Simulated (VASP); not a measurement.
# ZrSi3 in VASP: further runs

Runs on ZrSi3. Level: PBEsol. Tasks: single point.

Everything below comes from runs of VASP 6.6.1. Logs are shortened: lines on timing, memory, paths and dates and some standing lists are left out, and cuts for length are marked.

## Step 1: The cell of the first run

The structure is cubic, space group Pm-3m (No. 221). The conventional cell has a = 3.951 Å, b = 3.951 Å, c = 3.951 Å, α = 90.00°, β = 90.00°, γ = 90.00°. Zr (site symmetry m-3m) has 12 Si at 2.79 Å within 3.7 Å. Within 3.7 Å of Si (site symmetry 4/mmm) lie 4 Zr at 2.79 Å and 8 Si at 2.79 Å.

## Step 2: Single point, PBEsol

The input, INCAR:

```
SYSTEM = ZrSi3
PREC = Accurate
ENCUT = 520
EDIFF = 1E-6
ISMEAR = 0
SIGMA = 0.05
LREAL = .FALSE.
LASPH = .TRUE.
NELM = 100
ALGO = Normal
ISIF = 2
LWAVE = .FALSE.
LCHARG = .TRUE.
GGA = PS
LELF = .TRUE.
LVHAR = .TRUE.
NBANDS = 20
```

The input, KPOINTS:

```
regular mesh
0
G
  8 8 8
  0 0 0
```

The input, POSCAR:

```
ZrSi3
1.0
    3.9507739786      0.0000000000      0.0000000000
    0.0000000000      3.9507739786      0.0000000000
    0.0000000000      0.0000000000      3.9507739786
Zr Si
1 3
Direct
    0.0000000000      0.0000000000      0.0000000000
    0.0000000000      0.5000000000      0.5000000000
    0.5000000000      0.5000000000      0.0000000000
    0.5000000000      0.0000000000      0.5000000000
```

Potentials or basis: VASP PAW PBE potentials, release 64 (Zr_sv, Si).

Command:

```console
$ cat potpaw_PBE.64/Zr_sv/POTCAR potpaw_PBE.64/Si/POTCAR > POTCAR
$ mpirun -np 1 vasp_std > vasp.out
```

OUTCAR:

```text
SYSTEM = ZrSi3
   PREC = Accurate
   ENCUT = 520
   EDIFF = 1E-6
   ISMEAR = 0
   LREAL = .FALSE.
   LASPH = .TRUE.
   NELM = 100
   ISIF = 2
   GGA = PS

 ion  position               nearest neighbor table
   1  0.000  0.000  0.000-   2 2.79   3 2.79   4 2.79   2 2.79   4 2.79   2 2.79   3 2.79   2 2.79
                             3 2.79   4 2.79   4 2.79   3 2.79
   2  0.000  0.500  0.500-   1 2.79   3 2.79   4 2.79   1 2.79   3 2.79   1 2.79   4 2.79   1 2.79
                             3 2.79   4 2.79   3 2.79   4 2.79
   3  0.500  0.500  0.000-   1 2.79   2 2.79   4 2.79   2 2.79   4 2.79   1 2.79   4 2.79   4 2.79
                             1 2.79   2 2.79   2 2.79   1 2.79
   4  0.500  0.000  0.500-   1 2.79   2 2.79   3 2.79   1 2.79   3 2.79   2 2.79   3 2.79   3 2.79
                             1 2.79   2 2.79   1 2.79   2 2.79

  LATTYP: Found a simple cubic cell.
 ALAT       =     3.9507739786

  Lattice vectors:

 A1 = (   3.9507739786,   0.0000000000,   0.0000000000)
 A2 = (   0.0000000000,   3.9507739786,   0.0000000000)
 A3 = (   0.0000000000,   0.0000000000,   3.9507739786)

Analysis of symmetry for initial positions (statically):
=====================================================================
 Subroutine PRICEL returns:
 Original cell was already a primitive cell.

 Routine SETGRP: Setting up the symmetry group for a
 simple cubic supercell.

 Subroutine GETGRP returns: Found 48 space group operations
 (whereof 48 operations were pure point group operations)
 out of a pool of 48 trial point group operations.

The static configuration has the point symmetry O_h .

Analysis of symmetry for dynamics (positions and initial velocities):
=====================================================================
 Subroutine PRICEL returns:
 Original cell was already a primitive cell.

 Routine SETGRP: Setting up the symmetry group for a
 simple cubic supercell.

 Subroutine GETGRP returns: Found 48 space group operations
 (whereof 48 operations were pure point group operations)
 out of a pool of 48 trial point group operations.

The dynamic configuration has the point symmetry O_h .

 Subroutine INISYM returns: Found 48 space group operations
 (whereof 48 operations are pure point group operations),
 and found     1 'primitive' translations

----------------------------------------------------------------------------------------

                                     Primitive cell

[... 94 lines left out ...]
   EDIFF  = 0.1E-05   stopping-criterion for ELM
   LREAL  =      F    real-space projection
   EDIFFG = 0.1E-04   stopping-criterion for IOM
   NSW    =      0    number of steps for IOM
   IBRION =     -1    ionic relax: 0-MD 1-quasi-New 2-CG
   NFREE  =      0    steps in history (QN), initial steepest desc. (CG)
   ISIF   =      2    stress and relaxation
   ISYM   =      2    0-nonsym 1-usesym 2-fastsym
   POTIM  = 0.5000    time-step for ionic-motion
   TEBEG  =    0.0;   TEEND  =   0.0 temperature during run
   PSTRESS=    0.0 pullay stress
   NELECT =      24.0000    total number of electrons
   NUPDOWN=      -1.0000    fix difference up-down
   EMIN   =  10.00;   EMAX   =-10.00  energy-range for DOS
   EFERMI =   0.00;   METHOD = LEGACY
   ISMEAR =     0;   SIGMA  =   0.05  broadening in eV -4-tet -1-fermi 0-gaus
   EFERMI_NEDOS =   21; number of points for ismear=-14 and -15
   IALGO  =     38    algorithm
   IMIX   =      4    mixing-type and parameters
     AMIX     =   0.40;   BMIX     =  1.00
     AMIX_MAG =   1.60;   BMIX_MAG =  1.00
  volume/ion in A,a.u.               =      15.42       104.04
  Fermi-wavevector in a.u.,A,eV,Ry     =   1.195262  2.258717 19.437976  1.428651
  Thomas-Fermi vector in A             =   2.331232
   LORBIT       =      0    0 simple, 1 ext, 2 COOP (PROOUT), +10 PAW based schemes
   GGA     = PS    functional components
   LHFCALC =     F    Hartree Fock is set to
   AEXX    =    0.0000 exact exchange contribution
   IVDW    =     0    specifies the selected vdW correction
   LEPSILON=     F    determine dielectric tensor
   LRPA    =     F    only Hartree local field effects (RPA)
 non-spin polarized calculation
 Gauss-broadening in eV      SIGMA  =   0.05
  energy-cutoff  :      520.00
  volume of cell :       61.67
 maximum number of plane-waves:      1682
 NGX is ok and might be reduce to    30
   NGX = 15   NGY = 15   NGZ = 15

 number of electron      23.9999999 magnetization

 Free energy of the ion-electron system (eV)
  ---------------------------------------------------
  ext. energy  EPLUGINS =         0.00000000
  ---------------------------------------------------
  free energy    TOTEN  =       -27.31841205 eV

  energy without entropy =      -27.31627144  energy(sigma->0) =      -27.31734174

 E-fermi :  10.9612     XC(G=0): -11.5754

 val. band max:       10.9488713573   @ k =   0.5000   0.1250   0.0000
 cond. band min:      11.0040906425   @ k =   0.2500   0.2500   0.2500
 fundamental gap:      0.0552192852
 Fermi energy:        10.9612463723

 k-point     1 :       0.0000    0.0000    0.0000
  band No.  band energies     occupation
      1     -38.1831      2.00000
      2     -16.3379      2.00000
      3     -16.3379      2.00000
      4     -16.3379      2.00000
      5      -2.2395      2.00000
      6       4.9497      2.00000
[... 541 lines left out ...]
     19      16.4360      0.00000
     20      17.4429      0.00000

 [... further k-points ...]

------------------------ aborting loop because EDIFF is reached ----------------------------------------

  FORCE on cell =-STRESS in cart. coord.  units (eV):
  Direction    XX          YY          ZZ          XY          YZ          ZX
  --------------------------------------------------------------------------------------
  -------------------------------------------------------------------------------------
  Total        0.0602209      0.0602209      0.0602209      0.0000000     -0.0000000      0.0000000
  in kB        1.5646279      1.5646279      1.5646279      0.0000000     -0.0000000      0.0000000
  external PRESSURE =       1.5646279 kB  Pullay stress =       0.0000000 kB

 VOLUME and BASIS-vectors are now :
 -----------------------------------------------------------------------------
  energy-cutoff  :      520.00
  volume of cell :       61.67
      direct lattice vectors                 reciprocal lattice vectors
     3.950773979  0.000000000  0.000000000     0.253114961  0.000000000  0.000000000
     0.000000000  3.950773979  0.000000000     0.000000000  0.253114961  0.000000000
     0.000000000  0.000000000  3.950773979     0.000000000  0.000000000  0.253114961

 POSITION                                       TOTAL-FORCE (eV/Angst)
 -----------------------------------------------------------------------------------
      0.00000      0.00000      0.00000         0.000000      0.000000      0.000000
      0.00000      1.97539      1.97539         0.000000      0.000000      0.000000
      1.97539      1.97539      0.00000         0.000000      0.000000      0.000000
      1.97539      0.00000      1.97539         0.000000      0.000000      0.000000
 -----------------------------------------------------------------------------------
    total drift:                                0.000000     -0.000000      0.000000

  FREE ENERGIE OF THE ION-ELECTRON SYSTEM (eV)
  ---------------------------------------------------
  free  energy   TOTEN  =       -27.3184120473 eV

  energy  without entropy=      -27.3162714408  energy(sigma->0) =      -27.31734174
```

stdout:

```text
POSCAR found type information on POSCAR ZrSi
 POSCAR found :  2 types and       4 ions
 scaLAPACK will be used
 -----------------------------------------------------------------------------
|                                                                             |
|                                                                             |
|     You enforced a specific xc type in the INCAR file but a different       |
|     I HOPE YOU KNOW WHAT YOU ARE DOING!                                     |
|                                                                             |
 -----------------------------------------------------------------------------

 LDA part: xc-table for (Slater+PW92), standard interpolation
 POSCAR, INCAR and KPOINTS ok, starting setup
 FFT: planning ... GRIDC
 FFT: planning ... GRID_SOFT
 FFT: planning ... GRID
 WAVECAR not read
 entering main loop
```

Wall time 21 s (1 thread of Intel Xeon Platinum 8488C (Sapphire Rapids), shared host); peak memory 0.19 GiB.

What came out:

```
Free energy            : -27.3184 eV
Pressure               : 0.2 GPa
Band gap on the k mesh : zero (band 12 reaches 12.44 eV, above the bottom of band 13 at 9.99 eV)
```

Levels at points of the mesh, in eV from the Fermi level:
| k point | band 9 | band 10 | band 11 | band 12 | band 13 | band 14 | band 15 | band 16 |
| --- | --- | --- | --- | --- | --- | --- | --- | --- |
| (0.00, 0.00, 0.00) | -4.09 | -4.09 | -0.29 | -0.29 | -0.29 | 0.46 | 2.13 | 2.13 |
| (0.50, 0.00, 0.00) | -4.04 | -3.55 | -0.96 | -0.96 | -0.16 | 0.20 | 0.55 | 2.71 |
| (0.50, 0.50, 0.00) | -3.14 | -3.14 | -1.15 | -1.00 | 0.82 | 0.82 | 1.10 | 1.34 |
| (0.50, 0.50, 0.50) | -4.77 | -4.77 | -4.77 | 0.53 | 1.74 | 1.74 | 3.56 | 3.56 |

Caveat: the PAW data sets were made with another functional, which shifts forces and pressure a little.

## Step 3: Single point, PBEsol

This run uses another cell than the first one, of 16.54 Å³/atom, 1.073 times its volume.

The input, INCAR:

```
PREC     = Accurate       # precision mode
ENCUT    = 520            # plane-wave cutoff, eV
EDIFF    = 1E-6           # SCF threshold, eV
ISMEAR   = 0              # smearing method
SIGMA    = 0.05           # smearing width, eV
LREAL    = F              # projectors in reciprocal space
LASPH    = T              # aspherical terms in the spheres
NELM     = 100            # most SCF steps
ALGO     = Normal         # electronic algorithm
ISIF     = 2              # what is computed and relaxed
LWAVE    = F              # write WAVECAR
LCHARG   = T              # write CHGCAR
GGA      = PS             # functional
LELF     = T              # ELF
LVHAR    = T            
NBANDS   = 20             # bands
```

The input, KPOINTS:

```
regular mesh
0
Gamma
  8 8 8
```

The input, POSCAR:

```
ZrSi3
1.0
    4.0442992497      0.0000000000      0.0000000000
    0.0000000000      4.0442992497      0.0000000000
    0.0000000000      0.0000000000      4.0442992497
Zr Si
1 3
Direct
    0.0000000000      0.0000000000      0.0000000000
    0.0000000000      0.5000000000      0.5000000000
    0.5000000000      0.5000000000      0.0000000000
    0.5000000000      0.0000000000      0.5000000000
```

Potentials or basis: VASP PAW PBE potentials, release 64 (Zr_sv, Si).

Command:

```console
$ cat potpaw_PBE.64/Zr_sv/POTCAR potpaw_PBE.64/Si/POTCAR > POTCAR
$ mpirun -np 1 vasp_std > vasp.out
```

OUTCAR:

```text
PREC = Accurate
   ENCUT = 520
   EDIFF = 1E-6
   ISMEAR = 0
   LREAL = F
   LASPH = T
   NELM = 100
   ISIF = 2
   GGA = PS

 ion  position               nearest neighbor table
   1  0.000  0.000  0.000-   2 2.86   3 2.86   4 2.86   2 2.86   4 2.86   2 2.86   3 2.86   2 2.86
                             3 2.86   4 2.86   4 2.86   3 2.86
   2  0.000  0.500  0.500-   1 2.86   3 2.86   4 2.86   1 2.86   3 2.86   1 2.86   4 2.86   1 2.86
                             3 2.86   4 2.86   3 2.86   4 2.86
   3  0.500  0.500  0.000-   1 2.86   2 2.86   4 2.86   2 2.86   4 2.86   1 2.86   4 2.86   4 2.86
                             1 2.86   2 2.86   2 2.86   1 2.86
   4  0.500  0.000  0.500-   1 2.86   2 2.86   3 2.86   1 2.86   3 2.86   2 2.86   3 2.86   3 2.86
                             1 2.86   2 2.86   1 2.86   2 2.86

  LATTYP: Found a simple cubic cell.
 ALAT       =     4.0442992497

  Lattice vectors:

 A1 = (   4.0442992497,   0.0000000000,   0.0000000000)
 A2 = (   0.0000000000,   4.0442992497,   0.0000000000)
 A3 = (   0.0000000000,   0.0000000000,   4.0442992497)

Analysis of symmetry for initial positions (statically):
=====================================================================
 Subroutine PRICEL returns:
 Original cell was already a primitive cell.

 Routine SETGRP: Setting up the symmetry group for a
 simple cubic supercell.

 Subroutine GETGRP returns: Found 48 space group operations
 (whereof 48 operations were pure point group operations)
 out of a pool of 48 trial point group operations.

The static configuration has the point symmetry O_h .

Analysis of symmetry for dynamics (positions and initial velocities):
=====================================================================
 Subroutine PRICEL returns:
 Original cell was already a primitive cell.

 Routine SETGRP: Setting up the symmetry group for a
 simple cubic supercell.

[... 119 lines left out ...]
   NELECT =      24.0000    total number of electrons
   NUPDOWN=      -1.0000    fix difference up-down
   EMIN   =  10.00;   EMAX   =-10.00  energy-range for DOS
   EFERMI =   0.00;   METHOD = LEGACY
   ISMEAR =     0;   SIGMA  =   0.05  broadening in eV -4-tet -1-fermi 0-gaus
   EFERMI_NEDOS =   21; number of points for ismear=-14 and -15
   IALGO  =     38    algorithm
   IMIX   =      4    mixing-type and parameters
     AMIX     =   0.40;   BMIX     =  1.00
     AMIX_MAG =   1.60;   BMIX_MAG =  1.00
  volume/ion in A,a.u.               =      16.54       111.60
  Fermi-wavevector in a.u.,A,eV,Ry     =   1.167621  2.206484 18.549356  1.363339
  Thomas-Fermi vector in A             =   2.304119
   LORBIT       =      0    0 simple, 1 ext, 2 COOP (PROOUT), +10 PAW based schemes
   GGA     = PS    functional components
   LHFCALC =     F    Hartree Fock is set to
   AEXX    =    0.0000 exact exchange contribution
   IVDW    =     0    specifies the selected vdW correction
   LEPSILON=     F    determine dielectric tensor
   LRPA    =     F    only Hartree local field effects (RPA)
 non-spin polarized calculation
 Gauss-broadening in eV      SIGMA  =   0.05
  energy-cutoff  :      520.00
  volume of cell :       66.15
 maximum number of plane-waves:      1803
   NGX = 15   NGY = 15   NGZ = 15

 number of electron      24.0000003 magnetization

 Free energy of the ion-electron system (eV)
  ---------------------------------------------------
  ext. energy  EPLUGINS =         0.00000000
  ---------------------------------------------------
  free energy    TOTEN  =       -27.21118188 eV

  energy without entropy =      -27.20846500  energy(sigma->0) =      -27.20982344

 E-fermi :  10.0644     XC(G=0): -11.2742

 val. band max:       10.0621836651   @ k =   0.2500   0.2500   0.2500
 cond. band min:      10.0873008377   @ k =   0.3750   0.3750   0.0000
 fundamental gap:      0.0251171726
 Fermi energy:        10.0644001385

 k-point     1 :       0.0000    0.0000    0.0000
  band No.  band energies     occupation
      1     -39.2741      2.00000
      2     -17.3834      2.00000
      3     -17.3834      2.00000
      4     -17.3834      2.00000
      5      -2.6285      2.00000
      6       4.2173      2.00000
[... 541 lines left out ...]
     19      15.1954      0.00000
     20      16.0960      0.00000

 [... further k-points ...]
[... 5 lines left out ...]
  --------------------------------------------------------------------------------------
  -------------------------------------------------------------------------------------
  Total       -3.0601741     -3.0601741     -3.0601741      0.0000000      0.0000000      0.0000000
  in kB      -74.1185433    -74.1185433    -74.1185433      0.0000000      0.0000000      0.0000000
  external PRESSURE =     -74.1185433 kB  Pullay stress =       0.0000000 kB

 VOLUME and BASIS-vectors are now :
 -----------------------------------------------------------------------------
  energy-cutoff  :      520.00
  volume of cell :       66.15
      direct lattice vectors                 reciprocal lattice vectors
     4.044299250  0.000000000  0.000000000     0.247261624  0.000000000  0.000000000
     0.000000000  4.044299250  0.000000000     0.000000000  0.247261624  0.000000000
     0.000000000  0.000000000  4.044299250     0.000000000  0.000000000  0.247261624

 POSITION                                       TOTAL-FORCE (eV/Angst)
 -----------------------------------------------------------------------------------
      0.00000      0.00000      0.00000         0.000000      0.000000      0.000000
      0.00000      2.02215      2.02215         0.000000      0.000000      0.000000
      2.02215      2.02215      0.00000         0.000000      0.000000      0.000000
      2.02215      0.00000      2.02215         0.000000      0.000000      0.000000
 -----------------------------------------------------------------------------------
    total drift:                                0.000000     -0.000000      0.000000

  FREE ENERGIE OF THE ION-ELECTRON SYSTEM (eV)
  ---------------------------------------------------
  free  energy   TOTEN  =       -27.2111818801 eV

  energy  without entropy=      -27.2084650002  energy(sigma->0) =      -27.20982344
```

OSZICAR:

```text
N       E                     dE             d eps       ncg     rms          rms(c)
DAV:   1     0.113002863962E+03    0.11300E+03   -0.11482E+04  1400   0.110E+03
DAV:   2    -0.214409315995E+02   -0.13444E+03   -0.13080E+03  1684   0.250E+02
DAV:   3    -0.281190335095E+02   -0.66781E+01   -0.65908E+01  2344   0.434E+01
DAV:   4    -0.282657870490E+02   -0.14675E+00   -0.14649E+00  1796   0.594E+00
DAV:   5    -0.282696153162E+02   -0.38283E-02   -0.38278E-02  2092   0.861E-01    0.160E+01
DAV:   6    -0.272878285592E+02    0.98179E+00   -0.29447E+00  1664   0.946E+00    0.646E+00
DAV:   7    -0.272268543541E+02    0.60974E-01   -0.22638E-01  1844   0.240E+00    0.285E+00
DAV:   8    -0.272114359754E+02    0.15418E-01   -0.36399E-02  1764   0.102E+00    0.316E-01
DAV:   9    -0.272111739143E+02    0.26206E-03   -0.28899E-03  1828   0.362E-01    0.132E-01
DAV:  10    -0.272111872316E+02   -0.13317E-04   -0.22905E-04  1872   0.106E-01    0.515E-02
DAV:  11    -0.272111817898E+02    0.54418E-05   -0.14746E-05  1620   0.275E-02    0.730E-03
DAV:  12    -0.272111818801E+02   -0.90351E-07   -0.71543E-07  1104   0.502E-03
   1 F= -.27211182E+02 E0= -.27209823E+02  d E =-.271688E-02
```

Wall time 20 s (1 thread of Intel Xeon Platinum 8488C (Sapphire Rapids), shared host); peak memory 0.19 GiB.

Results:

```yaml
Free_energy: -27.2112 eV
Pressure: -7.4 GPa
Band_gap_on_the_k_mesh: zero (band 12 reaches 11.37 eV, above the bottom of band 13 at 9.14 eV)
```

Caveat: the PAW data sets were made with another functional, which shifts forces and pressure a little.

[end of part 1 of 2]
